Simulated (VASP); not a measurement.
# Si2Ni (Fm-3m) in VASP: further runs

Runs on Si2Ni. Level: PBEsol. Tasks: single point.

Program: VASP 6.6.1. These are calculated values, not measurements. Logs are shortened: lines on timing, memory, paths and dates and some standing lists are left out, and cuts for length are marked.

### Step 1. The cell of the first run

Symmetry: Fm-3m, No. 225, cubic system. The conventional cell has a = 5.406 Å, b = 5.406 Å, c = 5.406 Å, α = 90.00°, β = 90.00°, γ = 90.00°. Within 3.1 Å of Si (site symmetry -43m) lie 4 Ni at 2.34 Å and 6 Si at 2.70 Å. Within 3.1 Å of Ni (site symmetry m-3m) lie 8 Si at 2.34 Å.

### Step 2. Single point, PBEsol, non-collinear spin, typed start, spin-orbit coupling

Input file INCAR:

```
PREC     = Accurate       # precision mode
ENCUT    = 600            # plane-wave cutoff, eV
EDIFF    = 1E-6           # SCF threshold, eV
ISMEAR   = 1              # smearing method
SIGMA    = 0.1            # smearing width, eV
LREAL    = False          # projectors in reciprocal space
LASPH    = True           # aspherical terms in the spheres
NELM     = 200            # most SCF steps
ALGO     = Normal         # electronic algorithm
ISIF     = 2              # what is computed and relaxed
LWAVE    = False          # write WAVECAR
LCHARG   = True           # write CHGCAR
LNONCOLLINEAR= True           # non-collinear magnetism
MAGMOM   = 0 0 0 0 0 0 0 0 1.5 # initial moments
LORBIT   = 11             # projections on sites
LSORBIT  = True           # spin-orbit coupling
GGA_COMPAT= False        
LORBMOM  = True         
LMAXMIX  = 4              # l up to which the mixer works
GGA      = PS             # functional
LVHAR    = True         
NBANDS   = 31             # bands
```

Input file KPOINTS:

```
Automatic mesh
0
Gamma
  5 5 5
```

Input file POSCAR:

```
Si2Ni
1.0
    0.0000000000      2.7030000000      2.7030000000
    2.7030000000      0.0000000000      2.7030000000
    2.7030000000      2.7030000000      0.0000000000
Si Ni
2 1
Direct
    0.2500000000      0.2500000000      0.2500000000
    0.7500000000      0.7500000000      0.7500000000
    0.0000000000      0.0000000000      0.0000000000
```

Potentials or basis: VASP PAW PBE potentials, release 64 (Si, Ni).

The run is started by

```sh
> cat potpaw_PBE.64/Si/POTCAR potpaw_PBE.64/Ni/POTCAR > POTCAR
> mpirun -np 1 vasp_ncl > vasp.out
```

OUTCAR:

```text
PREC = Accurate
   ENCUT = 600
   EDIFF = 1E-6
   ISMEAR = 1
   LREAL = False
   LASPH = True
   NELM = 200
   ISIF = 2
   LNONCOLLINEAR = True
   LORBIT = 11
   LSORBIT = True
   GGA = PS

 ion  position               nearest neighbor table
   1  0.250  0.250  0.250-   3 2.34   3 2.34   3 2.34   3 2.34   2 2.70   2 2.70   2 2.70   2 2.70
                             2 2.70   2 2.70
   2  0.750  0.750  0.750-   3 2.34   3 2.34   3 2.34   3 2.34   1 2.70   1 2.70   1 2.70   1 2.70
                             1 2.70   1 2.70
   3  0.000  0.000  0.000-   2 2.34   1 2.34   2 2.34   1 2.34   2 2.34   2 2.34   1 2.34   1 2.34

  LATTYP: Found a face centered cubic cell.
 ALAT       =     5.4060000000

  Lattice vectors:

 A1 = (   0.0000000000,   2.7030000000,   2.7030000000)
 A2 = (   2.7030000000,   0.0000000000,   2.7030000000)
 A3 = (   2.7030000000,   2.7030000000,   0.0000000000)

Analysis of symmetry for initial positions (statically):
=====================================================================
 Subroutine PRICEL returns:
 Original cell was already a primitive cell.

 Routine SETGRP: Setting up the symmetry group for a
 face centered cubic supercell.

 Subroutine GETGRP returns: Found 48 space group operations
 (whereof 48 operations were pure point group operations)
 out of a pool of 48 trial point group operations.

The static configuration has the point symmetry O_h .

Analysis of symmetry for dynamics (positions and initial velocities):
=====================================================================
 Subroutine PRICEL returns:
 Original cell was already a primitive cell.

 Routine SETGRP: Setting up the symmetry group for a
 face centered cubic supercell.

 Subroutine GETGRP returns: Found 48 space group operations
 (whereof 48 operations were pure point group operations)
 out of a pool of 48 trial point group operations.

The dynamic configuration has the point symmetry O_h .

Analysis of structural, dynamic, and magnetic symmetry:
=====================================================================
 Subroutine PRICEL returns:
 Original cell was already a primitive cell.

 Routine SETGRP: Setting up the symmetry group for a
 face centered cubic supercell.

 Subroutine GETGRP returns: Found  8 space group operations
 (whereof  8 operations were pure point group operations)
[... 875 lines left out ...]
      1.35150      1.35150      1.35150         0.000000      0.000000      0.000000
      4.05450      4.05450      4.05450        -0.000000     -0.000000     -0.000000
      0.00000      0.00000      0.00000         0.000000      0.000000     -0.000000
 -----------------------------------------------------------------------------------
    total drift:                                0.000000     -0.000000     -0.000000

  FREE ENERGIE OF THE ION-ELECTRON SYSTEM (eV)
  ---------------------------------------------------
  free  energy   TOTEN  =       -18.9426724773 eV

  energy  without entropy=      -18.9408126582  energy(sigma->0) =      -18.94205254

 orbital moment (x)

 # of ion     p       d       tot
 ----------------------------------------
  1         0.000   0.000   0.000
  2         0.000   0.000   0.000
  3         0.000   0.000   0.000
 ----------------------------------------
            0.000   0.000   0.000

 orbital moment (y)

 # of ion     p       d       tot
 ----------------------------------------
  1         0.000   0.000   0.000
  2         0.000   0.000   0.000
  3         0.000  -0.000  -0.000
 ----------------------------------------
            0.000  -0.000  -0.000

 orbital moment (z)

 # of ion     p       d       tot
 ----------------------------------------
  1         0.000   0.000   0.000
  2         0.000   0.000   0.000
  3        -0.000   0.000   0.000
 ----------------------------------------
            0.000   0.000   0.000

 Spin-Orbit-Coupling matrix elements

 Ion:    1  E_soc:     -0.0002657
 l=   1
     0.0000000    -0.0000443    -0.0000443
    -0.0000443     0.0000000    -0.0000443
    -0.0000443    -0.0000443     0.0000000
 l=   2
     0.0000000     0.0000000     0.0000000     0.0000000     0.0000000
     0.0000000     0.0000000     0.0000000     0.0000000     0.0000000
     0.0000000     0.0000000     0.0000000     0.0000000     0.0000000
     0.0000000     0.0000000     0.0000000     0.0000000     0.0000000
     0.0000000     0.0000000     0.0000000     0.0000000     0.0000000
 l=   3
     0.0000000     0.0000000     0.0000000     0.0000000     0.0000000     0.0000000     0.0000000
     0.0000000     0.0000000     0.0000000     0.0000000     0.0000000     0.0000000     0.0000000
     0.0000000     0.0000000     0.0000000     0.0000000     0.0000000     0.0000000     0.0000000
     0.0000000     0.0000000     0.0000000     0.0000000     0.0000000     0.0000000     0.0000000
[... 29 lines left out ...]
 l=   2
     0.0000000    -0.0003762     0.0000000    -0.0003762    -0.0014115
    -0.0003762     0.0000000    -0.0010586    -0.0003762    -0.0003529
     0.0000000    -0.0010586     0.0000000    -0.0010586     0.0000000
    -0.0003762    -0.0003762    -0.0010586     0.0000000    -0.0003529
    -0.0014115    -0.0003529     0.0000000    -0.0003529     0.0000000
 l=   3
     0.0000000     0.0000000     0.0000000     0.0000000     0.0000000     0.0000000     0.0000000
     0.0000000     0.0000000     0.0000000     0.0000000     0.0000000     0.0000000     0.0000000
     0.0000000     0.0000000     0.0000000     0.0000000     0.0000000     0.0000000     0.0000000
     0.0000000     0.0000000     0.0000000     0.0000000     0.0000000     0.0000000     0.0000000
     0.0000000     0.0000000     0.0000000     0.0000000     0.0000000     0.0000000     0.0000000
     0.0000000     0.0000000     0.0000000     0.0000000     0.0000000     0.0000000     0.0000000
     0.0000000     0.0000000     0.0000000     0.0000000     0.0000000     0.0000000     0.0000000

 total charge

# of ion       s       p       d       tot
------------------------------------------
    1        0.743   0.842   0.000   1.585
    2        0.743   0.842   0.000   1.585
    3        0.565   0.807   8.453   9.826
--------------------------------------------------
tot          2.051   2.491   8.453  12.996

 magnetization (x)

# of ion       s       p       d       tot
------------------------------------------
    1        0.000   0.000   0.000   0.000
    2        0.000   0.000   0.000   0.000
    3        0.000   0.000   0.000   0.000
--------------------------------------------------
tot          0.000   0.000   0.000   0.000

 magnetization (y)

# of ion       s       p       d       tot
------------------------------------------
    1        0.000  -0.000   0.000  -0.000
    2        0.000  -0.000   0.000  -0.000
    3        0.000   0.000   0.000   0.000
--------------------------------------------------
tot          0.000  -0.000   0.000  -0.000

 magnetization (z)

# of ion       s       p       d       tot
------------------------------------------
    1       -0.000  -0.000   0.000  -0.000
    2       -0.000  -0.000   0.000  -0.000
    3       -0.000   0.000   0.000   0.000
--------------------------------------------------
tot         -0.000  -0.000   0.000   0.000
```

Wall time 1.9 min (1 thread of Intel Xeon (Emerald Rapids), shared host); peak memory 0.32 GiB.

Results:

```
Free energy                                           : -18.9427 eV
Pressure                                              : -0.6 GPa
Net moment                                            : 0.00 μB per cell
Valence electrons inside the program's atomic spheres : Si 1.58; Ni 9.83
```

Moments on the atoms (μB; x, y, z):
```
Si  0.00 0.00 0.00
Si  0.00 0.00 0.00
Ni  0.00 0.00 0.00
```

Caveat: the k points lie up to 0.40 Å⁻¹ apart; the PAW data sets were made with another functional, which shifts forces and pressure a little.

### Step 3. Single point, PBEsol, non-collinear spin, typed start, spin-orbit coupling

Input file INCAR:

```
SYSTEM = Si2Ni
ALGO = Normal
EDIFF = 1E-6
ENCUT = 600
GGA = PS
GGA_COMPAT = .FALSE.
ISIF = 2
ISMEAR = 1
LASPH = .TRUE.
LCHARG = .FALSE.
LMAXMIX = 4
LORBIT = 11
LORBMOM = .TRUE.
LREAL = .FALSE.
LSORBIT = .TRUE.
LWAVE = .FALSE.
MAGMOM = 0 0 0 0 0 0 1.061 1.061 0
NBANDS = 31
NELM = 200
PREC = Accurate
SIGMA = 0.1
```

Input file KPOINTS:

```
k-points
0
G
  5 5 5
  0 0 0
```

POSCAR is that of step 2.

Potentials or basis: VASP PAW PBE potentials, release 64 (Si, Ni).

The run is started by

```sh
> cat potpaw_PBE.64/Si/POTCAR potpaw_PBE.64/Ni/POTCAR > POTCAR
> mpirun -np 1 vasp_ncl > vasp.out
```

OUTCAR:

```text
SYSTEM = Si2Ni
   EDIFF = 1E-6
   ENCUT = 600
   GGA = PS
   ISIF = 2
   ISMEAR = 1
   LASPH = .TRUE.
   LORBIT = 11
   LREAL = .FALSE.
   LSORBIT = .TRUE.
   NELM = 200
   PREC = Accurate

 ion  position               nearest neighbor table
   1  0.250  0.250  0.250-   3 2.34   3 2.34   3 2.34   3 2.34   2 2.70   2 2.70   2 2.70   2 2.70
                             2 2.70   2 2.70
   2  0.750  0.750  0.750-   3 2.34   3 2.34   3 2.34   3 2.34   1 2.70   1 2.70   1 2.70   1 2.70
                             1 2.70   1 2.70
   3  0.000  0.000  0.000-   2 2.34   1 2.34   2 2.34   1 2.34   2 2.34   2 2.34   1 2.34   1 2.34

  LATTYP: Found a face centered cubic cell.
 ALAT       =     5.4060000000

  Lattice vectors:

 A1 = (   0.0000000000,   2.7030000000,   2.7030000000)
 A2 = (   2.7030000000,   0.0000000000,   2.7030000000)
 A3 = (   2.7030000000,   2.7030000000,   0.0000000000)

Analysis of symmetry for initial positions (statically):
=====================================================================
 Subroutine PRICEL returns:
 Original cell was already a primitive cell.

 Routine SETGRP: Setting up the symmetry group for a
 face centered cubic supercell.

 Subroutine GETGRP returns: Found 48 space group operations
 (whereof 48 operations were pure point group operations)
 out of a pool of 48 trial point group operations.

The static configuration has the point symmetry O_h .

Analysis of symmetry for dynamics (positions and initial velocities):
=====================================================================
 Subroutine PRICEL returns:
 Original cell was already a primitive cell.

 Routine SETGRP: Setting up the symmetry group for a
 face centered cubic supercell.

 Subroutine GETGRP returns: Found 48 space group operations
 (whereof 48 operations were pure point group operations)
 out of a pool of 48 trial point group operations.

The dynamic configuration has the point symmetry O_h .

[... 1007 lines left out ...]
  1         0.000   0.000   0.000
  2         0.000   0.000   0.000
  3        -0.000  -0.000  -0.000
 ----------------------------------------
            0.000  -0.000  -0.000

 orbital moment (y)

 # of ion     p       d       tot
 ----------------------------------------
  1         0.000   0.000   0.000
  2         0.000   0.000   0.000
  3        -0.000  -0.000  -0.000
 ----------------------------------------
            0.000  -0.000  -0.000

 orbital moment (z)

 # of ion     p       d       tot
 ----------------------------------------
  1         0.000   0.000   0.000
  2         0.000   0.000   0.000
  3         0.000  -0.000  -0.000
 ----------------------------------------
            0.000  -0.000  -0.000

 Spin-Orbit-Coupling matrix elements

 Ion:    1  E_soc:     -0.0002656
 l=   1
     0.0000000    -0.0000443    -0.0000443
    -0.0000443     0.0000000    -0.0000443
    -0.0000443    -0.0000443     0.0000000
 l=   2
     0.0000000     0.0000000     0.0000000     0.0000000     0.0000000
     0.0000000     0.0000000     0.0000000     0.0000000     0.0000000
     0.0000000     0.0000000     0.0000000     0.0000000     0.0000000
     0.0000000     0.0000000     0.0000000     0.0000000     0.0000000
     0.0000000     0.0000000     0.0000000     0.0000000     0.0000000
 l=   3
     0.0000000     0.0000000     0.0000000     0.0000000     0.0000000     0.0000000     0.0000000
     0.0000000     0.0000000     0.0000000     0.0000000     0.0000000     0.0000000     0.0000000
     0.0000000     0.0000000     0.0000000     0.0000000     0.0000000     0.0000000     0.0000000
     0.0000000     0.0000000     0.0000000     0.0000000     0.0000000     0.0000000     0.0000000
[... 29 lines left out ...]
 l=   2
     0.0000000    -0.0003763     0.0000000    -0.0003763    -0.0014117
    -0.0003763     0.0000000    -0.0010588    -0.0003763    -0.0003529
     0.0000000    -0.0010588     0.0000000    -0.0010588     0.0000000
    -0.0003763    -0.0003763    -0.0010588     0.0000000    -0.0003529
    -0.0014117    -0.0003529     0.0000000    -0.0003529     0.0000000
 l=   3
     0.0000000     0.0000000     0.0000000     0.0000000     0.0000000     0.0000000     0.0000000
     0.0000000     0.0000000     0.0000000     0.0000000     0.0000000     0.0000000     0.0000000
     0.0000000     0.0000000     0.0000000     0.0000000     0.0000000     0.0000000     0.0000000
     0.0000000     0.0000000     0.0000000     0.0000000     0.0000000     0.0000000     0.0000000
     0.0000000     0.0000000     0.0000000     0.0000000     0.0000000     0.0000000     0.0000000
     0.0000000     0.0000000     0.0000000     0.0000000     0.0000000     0.0000000     0.0000000
     0.0000000     0.0000000     0.0000000     0.0000000     0.0000000     0.0000000     0.0000000

 total charge

# of ion       s       p       d       tot
------------------------------------------
    1        0.743   0.842   0.000   1.585
    2        0.743   0.842   0.000   1.585
    3        0.565   0.807   8.453   9.825
--------------------------------------------------
tot          2.051   2.491   8.453  12.996

 magnetization (x)

# of ion       s       p       d       tot
------------------------------------------
    1       -0.000   0.000   0.000  -0.000
    2       -0.000   0.000   0.000  -0.000
    3       -0.000   0.000  -0.000  -0.000
--------------------------------------------------
tot         -0.000   0.000  -0.000  -0.000

 magnetization (y)

# of ion       s       p       d       tot
------------------------------------------
    1       -0.000   0.000   0.000  -0.000
    2       -0.000   0.000   0.000  -0.000
    3       -0.000   0.000  -0.000  -0.000
--------------------------------------------------
tot         -0.000   0.000  -0.000  -0.000

 magnetization (z)

# of ion       s       p       d       tot
------------------------------------------
    1        0.000   0.000   0.000   0.000
    2        0.000   0.000   0.000   0.000
    3        0.000   0.000   0.000   0.000
--------------------------------------------------
tot          0.000   0.000   0.000   0.000
```

OSZICAR:

```text
N       E                     dE             d eps       ncg     rms          rms(c)
DAV:   1     0.105349499679E+03    0.10535E+03   -0.81498E+03  2418   0.136E+03
DAV:   2    -0.120818519057E+02   -0.11743E+03   -0.10920E+03  2453   0.290E+02
DAV:   3    -0.207126043654E+02   -0.86308E+01   -0.82940E+01  2973   0.854E+01
DAV:   4    -0.209650371307E+02   -0.25243E+00   -0.25102E+00  2835   0.133E+01
DAV:   5    -0.209727413498E+02   -0.77042E-02   -0.77002E-02  3259   0.245E+00    0.186E+01
DAV:   6    -0.261595585017E+02   -0.51868E+01   -0.41756E+01  2934   0.161E+02    0.264E+01
DAV:   7    -0.190756359653E+02    0.70839E+01   -0.13995E+01  3051   0.102E+02    0.430E+00
DAV:   8    -0.189867873891E+02    0.88849E-01   -0.20533E+00  3644   0.228E+01    0.262E+00
DAV:   9    -0.189446664129E+02    0.42121E-01   -0.24853E-01  3509   0.838E+00    0.730E-01
DAV:  10    -0.189433203019E+02    0.13461E-02   -0.56529E-03  3366   0.839E-01    0.407E-01
DAV:  11    -0.189426890042E+02    0.63130E-03   -0.84785E-04  3489   0.492E-01    0.230E-01
DAV:  12    -0.189426629990E+02    0.26005E-04   -0.21224E-04  2842   0.122E-01    0.552E-02
DAV:  13    -0.189426715164E+02   -0.85174E-05   -0.18938E-05  2920   0.406E-02    0.236E-02
DAV:  14    -0.189426726022E+02   -0.10858E-05   -0.34896E-06  2863   0.325E-02    0.983E-03
DAV:  15    -0.189426722087E+02    0.39348E-06   -0.83724E-07  2391   0.162E-02
   1 F= -.18942672E+02 E0= -.18942054E+02  d E =-.185481E-02  mag=    -0.0000    -0.0000    -0.0000
```

stdout:

```text
POSCAR found type information on POSCAR SiNi
 POSCAR found :  2 types and       3 ions
 scaLAPACK will be used
 -----------------------------------------------------------------------------
|                                                                             |
|                                                                             |
|     You enforced a specific xc type in the INCAR file but a different       |
|     I HOPE YOU KNOW WHAT YOU ARE DOING!                                     |
|                                                                             |
 -----------------------------------------------------------------------------

 LDA part: xc-table for (Slater+PW92), standard interpolation
 POSCAR, INCAR and KPOINTS ok, starting setup
 FFT: planning ... GRIDC
 FFT: planning ... GRID_SOFT
 FFT: planning ... GRID
 WAVECAR not read
 entering main loop
```

Wall time 2.6 min (1 thread of Intel Xeon (Emerald Rapids), shared host); peak memory 0.35 GiB.

What came out:

| Property | Result |
| --- | --- |
| Free energy | -18.9427 eV |
| Pressure | -0.7 GPa |
| Net moment | 0.00 μB per cell |
| Valence electrons inside the program's atomic spheres | Si 1.58; Ni 9.82 |

Moments on the atoms (μB; x, y, z):
```
Si  0.00 0.00 0.00
Si  0.00 0.00 0.00
Ni  0.00 0.00 0.00
```

Caveat: the k points lie up to 0.40 Å⁻¹ apart; the PAW data sets were made with another functional, which shifts forces and pressure a little.
